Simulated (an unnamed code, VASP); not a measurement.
NbN in VASP and in the unnamed code

```
Nb N
1.0
     0.00000    2.23839    2.19450
     2.23839    0.00000    2.19450
     2.23839    2.23839    0.00000
Nb N
1 1
Direct
  0.50000 0.50000 0.50000
  0.00000 0.00000 0.00000
```

Change from the starting cell: equal xx and yy strain of +2 %, crystal datasets.

Alike in both runs: task electric field gradients; functional LDA; k mesh 13 × 13 × 13; occupations fermi-dirac, width 0.08 eV; no spin polarisation.

|  | VASP | unnamed code |
| --- | --- | --- |
| version | VASP 6.6.1 | unnamed code |
| potentials or method | VASP PAW LDA potentials, release 64 (Nb_sv, N), cutoff 520 eV | all-electron PAW with datasets made for the crystal, scalar-relativistic |

|  | VASP | unnamed code | unnamed code less VASP |
| --- | --- | --- | --- |
| pressure (GPa) | -18.8 | -18.8 | -0.04 |
| traceless stress, the component that is largest in VASP (GPa) | 6.65 | 6.63 | -0.020 |
| size of Vzz on the site where it differs most (V/Å²) | 7.3 | 6.9 | -0.38 |

LDA's correlation is that of Perdew and Zunger in VASP and of Perdew and Wang (1992) in the unnamed code. The unnamed code ran all-electron here, and VASP with PAW potentials.

Run times:

- unnamed code: 8.6 s of wall time on 1 thread of an Intel Xeon 6975P-C (Granite Rapids), started by `dft run input.yaml --threads 1 --pin off --max-ram 3072MiB --backend cpu --events-out ev --progress --plain --runs-dir out`.

Each run was timed once on a shared host, so it is rough. A run may also have computed things that aren't shown. The unnamed code was a development build.
